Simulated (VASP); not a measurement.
# BeSe3 (Cmm2) in VASP: single point with PBE

Aim: the single point of BeSe3 with PBE.

Everything below comes from runs of VASP 6.6.1. Logs are shortened: lines on timing, memory, paths and dates and some standing lists are left out, and cuts for length are marked.

### Step 1. The cell of the first run

Symmetry: Cmm2, No. 35, orthorhombic system. Conventional cell: a = 7.173 Å, b = 8.171 Å, c = 4.343 Å, α = 90.00°, β = 90.00°, γ = 90.00°. Be (site symmetry mm2) has 2 Se at 2.04 Å within 2.7 Å. Within 3.2 Å of Se (site symmetry mm2) lie 4 Se at 2.41 to 3.20 Å. Within 2.7 Å of Se (site symmetry m) lie 1 Be at 2.04 Å and 1 Se at 2.41 Å.

The cell was generated, and may not be a known phase.

### Step 2. Single point, PBE

The input, INCAR:

```
SYSTEM = BeSe3
PREC = Accurate
ENCUT = 600
EDIFF = 1E-6
ISMEAR = 0
SIGMA = 0.2
LREAL = .FALSE.
LASPH = .TRUE.
NELM = 120
ALGO = Normal
ISIF = 2
LWAVE = .FALSE.
LCHARG = .FALSE.
GGA = PE
NBANDS = 18
GGA_COMPAT = .FALSE.
```

The input, KPOINTS:

```
Automatic mesh
0
G
  4 4 5
  0 0 0
```

The input, POSCAR:

```
BeSe3
1.0
    3.5865077982     -4.0856412315      0.0000000000
    3.5865077982      4.0856412315      0.0000000000
    0.0000000000      0.0000000000      4.3434084011
Be Se
1 3
Direct
    0.0000000000      0.0000000000      0.3190734494
    0.5000000000      0.5000000000      0.5010546135
    0.7433188096      0.7433188096      0.1178627686
    0.2566811904      0.2566811904      0.1178627686
```

Potentials or basis: VASP PAW PBE potentials, release 64 (Be, Se).

Launch:

```sh
$ cat potpaw_PBE.64/Be/POTCAR potpaw_PBE.64/Se/POTCAR > POTCAR
$ mpirun -np 1 vasp_std > vasp.out
```

OUTCAR:

```text
SYSTEM = BeSe3
   PREC = Accurate
   ENCUT = 600
   EDIFF = 1E-6
   ISMEAR = 0
   LREAL = .FALSE.
   LASPH = .TRUE.
   NELM = 120
   ISIF = 2
   GGA = PE

 ion  position               nearest neighbor table
   1  0.000  0.000  0.319-   3 2.04   4 2.04
   2  0.500  0.500  0.501-   3 2.41   4 2.41
   3  0.743  0.743  0.118-   1 2.04   2 2.41
   4  0.257  0.257  0.118-   1 2.04   2 2.41

  LATTYP: Found a base centered orthorhombic cell.
 ALAT       =     7.1730155964
 B/A-ratio  =     1.1391697611
 C/A-ratio  =     0.6055205573

  Lattice vectors:

 A1 = (   3.5865077982,  -4.0856412315,   0.0000000000)
 A2 = (   3.5865077982,   4.0856412315,   0.0000000000)
 A3 = (   0.0000000000,   0.0000000000,   4.3434084011)

Analysis of symmetry for initial positions (statically):
=====================================================================
 Subroutine PRICEL returns:
 Original cell was already a primitive cell.

 Routine SETGRP: Setting up the symmetry group for a
 base centered orthorhombic supercell.

 Subroutine GETGRP returns: Found  4 space group operations
 (whereof  4 operations were pure point group operations)
 out of a pool of  8 trial point group operations.

The static configuration has the point symmetry C_2v.

Analysis of symmetry for dynamics (positions and initial velocities):
=====================================================================
 Subroutine PRICEL returns:
 Original cell was already a primitive cell.

 Routine SETGRP: Setting up the symmetry group for a
 base centered orthorhombic supercell.

 Subroutine GETGRP returns: Found  4 space group operations
 (whereof  4 operations were pure point group operations)
 out of a pool of  8 trial point group operations.

The dynamic configuration has the point symmetry C_2v.

 Subroutine INISYM returns: Found  4 space group operations
 (whereof  4 operations are pure point group operations),
 and found     1 'primitive' translations

----------------------------------------------------------------------------------------

                                     Primitive cell

  volume of cell :     127.2895

  direct lattice vectors                    reciprocal lattice vectors
     3.586507798 -4.085641232  0.000000000     0.139411380 -0.122379811  0.000000000
     3.586507798  4.085641232  0.000000000     0.139411380  0.122379811  0.000000000
     0.000000000  0.000000000  4.343408401     0.000000000  0.000000000  0.230233933

  length of vectors
     5.436497260  5.436497260  4.343408401     0.185505662  0.185505662  0.230233933

  position of ions in fractional coordinates (direct lattice)
     0.000000000  0.000000000  0.319073449
     0.500000000  0.500000000  0.501054614
     0.743318810  0.743318810  0.117862769
     0.256681190  0.256681190  0.117862769

  ion indices of the primitive-cell ions
   primitive index   ion index
                 1           1
                 2           2
                 3           3
                 4           4

----------------------------------------------------------------------------------------

 KPOINTS: Automatic mesh

Automatic generation of k-mesh.
 Grid dimensions read from file:
 generate k-points for:    4    4    5

 Generating k-lattice:

  Cartesian coordinates                     Fractional coordinates (reciprocal lattice)
     0.034852845 -0.030594953  0.000000000     0.250000000 -0.000000000  0.000000000
     0.034852845  0.030594953  0.000000000    -0.000000000  0.250000000  0.000000000
     0.000000000  0.000000000  0.046046787     0.000000000  0.000000000  0.200000000

  Length of vectors
     0.046376416  0.046376416  0.046046787

  Shift w.r.t. Gamma in fractional coordinates (k-lattice)
     0.000000000  0.000000000  0.000000000

 Subroutine IBZKPT returns following result:
 ===========================================

 Found     21 irreducible k-points:

 Following reciprocal coordinates:
            Coordinates               Weight
  0.000000  0.000000  0.000000      1.000000
  0.250000 -0.000000  0.000000      4.000000
  0.500000 -0.000000  0.000000      2.000000
  0.250000  0.250000  0.000000      2.000000
  0.500000  0.250000  0.000000      4.000000
 -0.250000  0.250000  0.000000      2.000000
[... 13 lines left out ...]
 -0.250000  0.250000  0.400000      4.000000
  0.500000  0.500000  0.400000      2.000000
   k-points           NKPTS =     21   k-points in BZ     NKDIM =     21   number of bands    NBANDS=     18
   number of dos      NEDOS =    301   number of ions     NIONS =      4
   total plane-waves  NPLWV =  82944
   dimension x,y,z NGX =    48 NGY =   48 NGZ =   36
   dimension x,y,z NGXF=    96 NGYF=   96 NGZF=   72
   ions per type =               1   3
   NGX,Y,Z   is equivalent  to a cutoff of  14.68, 14.68, 13.78 a.u.
   NGXF,Y,Z  is equivalent  to a cutoff of  29.36, 29.36, 27.56 a.u.
 SYSTEM =  BeSe3
   PREC   = accura    normal or accurate (medium, high low for compatibility)
   ISTART =      0    job   : 0-new  1-cont  2-samecut
   ICHARG =      2    charge: 1-file 2-atom 10-const
   ISPIN  =      1    spin polarized calculation?
   LNONCOLLINEAR =      F non collinear calculations
   LSORBIT =      F    spin-orbit coupling
   LASPH  =      T    aspherical Exc in radial PAW
   ENCUT  =  600.0 eV  44.10 Ry    6.64 a.u.  10.86 10.86  8.67*2*pi/ulx,y,z
   NELM   =    120;   NELMIN=  2; NELMDL= -5     # of ELM steps
   EDIFF  = 0.1E-05   stopping-criterion for ELM
   LREAL  =      F    real-space projection
   EDIFFG = 0.1E-04   stopping-criterion for IOM
   NSW    =      0    number of steps for IOM
   IBRION =     -1    ionic relax: 0-MD 1-quasi-New 2-CG
   NFREE  =      0    steps in history (QN), initial steepest desc. (CG)
   ISIF   =      2    stress and relaxation
   ISYM   =      2    0-nonsym 1-usesym 2-fastsym
   POTIM  = 0.5000    time-step for ionic-motion
   TEBEG  =    0.0;   TEEND  =   0.0 temperature during run
   PSTRESS=    0.0 pullay stress
   NELECT =      20.0000    total number of electrons
   NUPDOWN=      -1.0000    fix difference up-down
   EMIN   =  10.00;   EMAX   =-10.00  energy-range for DOS
   EFERMI =   0.00;   METHOD = LEGACY
   ISMEAR =     0;   SIGMA  =   0.20  broadening in eV -4-tet -1-fermi 0-gaus
   EFERMI_NEDOS =   21; number of points for ismear=-14 and -15
   IALGO  =     38    algorithm
   IMIX   =      4    mixing-type and parameters
     AMIX     =   0.40;   BMIX     =  1.00
     AMIX_MAG =   1.60;   BMIX_MAG =  1.00
  volume/ion in A,a.u.               =      31.82       214.75
  Fermi-wavevector in a.u.,A,eV,Ry     =   0.883393  1.669371 10.617757  0.780383
  Thomas-Fermi vector in A             =   2.004153
   LORBIT       =      0    0 simple, 1 ext, 2 COOP (PROOUT), +10 PAW based schemes
   GGA     = PE    functional components
   LHFCALC =     F    Hartree Fock is set to
   AEXX    =    0.0000 exact exchange contribution
   IVDW    =     0    specifies the selected vdW correction
   LEPSILON=     F    determine dielectric tensor
   LRPA    =     F    only Hartree local field effects (RPA)
 non-spin polarized calculation
 Gauss-broadening in eV      SIGMA  =   0.20
  energy-cutoff  :      600.00
  volume of cell :      127.29
 maximum number of plane-waves:      4270
 NGX is ok and might be reduce to    48

 number of electron      19.9999999 magnetization

 Free energy of the ion-electron system (eV)
  ---------------------------------------------------
  ext. energy  EPLUGINS =         0.00000000
  ---------------------------------------------------
  free energy    TOTEN  =       -13.38335498 eV

  energy without entropy =      -13.35562947  energy(sigma->0) =      -13.36949223

 E-fermi :   1.0204     XC(G=0):  -7.4110

 val. band max:        1.0084837646   @ k =  -0.2500   0.2500   0.2000
 cond. band min:       1.0792286067   @ k =   0.5000  -0.0000   0.0000
 fundamental gap:      0.0707448420
 Fermi energy:         1.0204167129

 k-point     1 :       0.0000    0.0000    0.0000
  band No.  band energies     occupation
      1     -14.2003      2.00000
      2     -11.9767      2.00000
      3     -10.3604      2.00000
      4      -3.8436      2.00000
      5      -3.1112      2.00000
      6      -2.7444      2.00000
[... 10 lines left out ...]
     17       8.4169      0.00000
     18       9.1195      0.00000

 k-point     2 :       0.2500   -0.0000    0.0000
  band No.  band energies     occupation
      1     -14.1586      2.00000
      2     -12.1254      2.00000
      3     -10.2033      2.00000
      4      -3.9717      2.00000
      5      -3.2168      2.00000
      6      -2.5842      2.00000
[... 10 lines left out ...]
     17       7.7258      0.00000
     18       8.9526      0.00000

 k-point     3 :       0.5000   -0.0000    0.0000
  band No.  band energies     occupation
      1     -14.1133      2.00000
      2     -12.2611      2.00000
      3     -10.0601      2.00000
      4      -4.1251      2.00000
      5      -3.2513      2.00000
      6      -2.3884      2.00000
[... 10 lines left out ...]
     17       7.6507      0.00000
     18       8.3216      0.00000

 k-point     4 :       0.2500    0.2500    0.0000
  band No.  band energies     occupation
      1     -14.1143      2.00000
      2     -12.2586      2.00000
      3     -10.0592      2.00000
      4      -4.1195      2.00000
      5      -3.2507      2.00000
      6      -2.6244      2.00000
[... 10 lines left out ...]
     17       7.9470      0.00000
     18       8.3182      0.00000

 k-point     5 :       0.5000    0.2500    0.0000
  band No.  band energies     occupation
      1     -14.1143      2.00000
      2     -12.1846      2.00000
      3     -10.1990      2.00000
      4      -4.0035      2.00000
      5      -3.1878      2.00000
      6      -2.8509      2.00000
[... 10 lines left out ...]
     17       7.9386      0.00000
     18       8.0778      0.00000

 k-point     6 :      -0.2500    0.2500    0.0000
  band No.  band energies     occupation
      1     -14.1581      2.00000
      2     -12.0385      2.00000
      3     -10.3540      2.00000
      4      -3.8750      2.00000
      5      -3.0998      2.00000
      6      -2.7287      2.00000
[... 10 lines left out ...]
     17       8.0068      0.00000
     18       9.1943      0.00000

 k-point     7 :       0.5000    0.5000    0.0000
  band No.  band energies     occupation
      1     -14.1152      2.00000
      2     -12.0984      2.00000
      3     -10.3450      2.00000
      4      -3.8827      2.00000
      5      -3.1443      2.00000
      6      -3.0902      2.00000
[... 10 lines left out ...]
     17       7.7855      0.00000
     18       8.3536      0.00000

 k-point     8 :       0.0000    0.0000    0.2000
  band No.  band energies     occupation
      1     -14.0731      2.00000
      2     -11.9203      2.00000
      3     -10.5709      2.00000
      4      -4.5440      2.00000
      5      -3.4231      2.00000
      6      -1.8698      2.00000
[... 10 lines left out ...]
     17       7.6184      0.00000
     18       8.1964      0.00000
[... 166 lines left out ...]
     17       7.7233      0.00000
     18       8.1403      0.00000

 k-point    17 :       0.5000   -0.0000    0.4000
  band No.  band energies     occupation
      1     -13.7458      2.00000
      2     -12.1047      2.00000
      3     -10.7302      2.00000
      4      -4.4655      2.00000
      5      -4.3200      2.00000
      6      -3.0054      2.00000
[... 10 lines left out ...]
     17       7.9083      0.00000
     18       8.4258      0.00000

 k-point    18 :       0.2500    0.2500    0.4000
  band No.  band energies     occupation
      1     -13.7467      2.00000
      2     -12.1032      2.00000
      3     -10.7287      2.00000
      4      -4.4894      2.00000
      5      -4.2930      2.00000
      6      -2.9763      2.00000
[... 10 lines left out ...]
     17       8.0209      0.00000
     18       8.5121      0.00000

 k-point    19 :       0.5000    0.2500    0.4000
  band No.  band energies     occupation
      1     -13.7489      2.00000
      2     -12.0285      2.00000
      3     -10.8103      2.00000
      4      -4.8458      2.00000
      5      -4.1845      2.00000
      6      -2.4254      2.00000
[... 10 lines left out ...]
     17       8.2591      0.00000
     18       8.3421      0.00000

 k-point    20 :      -0.2500    0.2500    0.4000
  band No.  band energies     occupation
      1     -13.7903      2.00000
      2     -11.8835      2.00000
      3     -10.9343      2.00000
      4      -5.0075      2.00000
      5      -4.0493      2.00000
      6      -2.1100      2.00000
[... 10 lines left out ...]
     17       7.6416      0.00000
     18       8.4935      0.00000

 k-point    21 :       0.5000    0.5000    0.4000
  band No.  band energies     occupation
      1     -13.7520      2.00000
      2     -11.9408      2.00000
      3     -10.9026      2.00000
      4      -5.0577      2.00000
      5      -4.1157      2.00000
      6      -2.5964      2.00000
[... 10 lines left out ...]
     17       8.3434      0.00000
     18       9.0471      0.00000

------------------------ aborting loop because EDIFF is reached ----------------------------------------

  FORCE on cell =-STRESS in cart. coord.  units (eV):
  Direction    XX          YY          ZZ          XY          YZ          ZX
  --------------------------------------------------------------------------------------
  -------------------------------------------------------------------------------------
  Total        0.2034027      0.1255887      0.0751556      0.0000000      0.0000000      0.0000000
  in kB        2.5602041      1.5807692      0.9459737      0.0000000      0.0000000      0.0000000
  external PRESSURE =       1.6956490 kB  Pullay stress =       0.0000000 kB

 VOLUME and BASIS-vectors are now :
 -----------------------------------------------------------------------------
  energy-cutoff  :      600.00
  volume of cell :      127.29
      direct lattice vectors                 reciprocal lattice vectors
     3.586507798 -4.085641232  0.000000000     0.139411380 -0.122379811  0.000000000
     3.586507798  4.085641232  0.000000000     0.139411380  0.122379811  0.000000000
     0.000000000  0.000000000  4.343408401     0.000000000  0.000000000  0.230233933

 POSITION                                       TOTAL-FORCE (eV/Angst)
 -----------------------------------------------------------------------------------
      0.00000      0.00000      1.38587         0.000000      0.000000      0.039598
      3.58651      0.00000      2.17628         0.000000      0.000000      0.004581
      5.33184      0.00000      0.51193         0.007891      0.000000     -0.022090
      1.84118      0.00000      0.51193        -0.007891      0.000000     -0.022090
 -----------------------------------------------------------------------------------
    total drift:                                0.000000     -0.000000      0.000007

  FREE ENERGIE OF THE ION-ELECTRON SYSTEM (eV)
  ---------------------------------------------------
  free  energy   TOTEN  =       -13.3833549825 eV

  energy  without entropy=      -13.3556294689  energy(sigma->0) =      -13.36949223
```

Wall time 60 s (1 thread of Intel Xeon 8481C, shared host); peak memory 0.29 GiB.

What came out:

* Free energy: -13.3834 eV
* Pressure: 0.2 GPa
* Largest force: 0.040 eV/Å
* Band gap on the k mesh: zero (bands 10 and 11 overlap by 0.19 eV)

Forces on the atoms (eV/Å):
```
Be   0.000  0.000  0.040
Se   0.000  0.000  0.005
Se   0.008  0.000 -0.022
Se  -0.008  0.000 -0.022
```

Stress tensor (GPa, compression positive):
```
0.26 0.00 0.00
0.00 0.16 0.00
0.00 0.00 0.09
```

Levels at points of the mesh, in eV from the Fermi level:
```csv
k point,band 8,band 9,band 10,band 11,band 12,band 13
"(0.00, 0.00, 0.00)",-2.51,-2.14,-0.77,0.58,1.12,1.69
"(0.50, 0.00, 0.00)",-2.92,-2.30,0.06,0.33,1.92,2.19
"(0.50, 0.50, 0.00)",-2.57,-0.79,-0.44,0.60,0.93,2.00
```

Caveat: semilocal functionals underestimate gaps, and a narrow one can read as zero.

The gap in the log of VASP goes by the Fermi energy; the results here count the filled bands.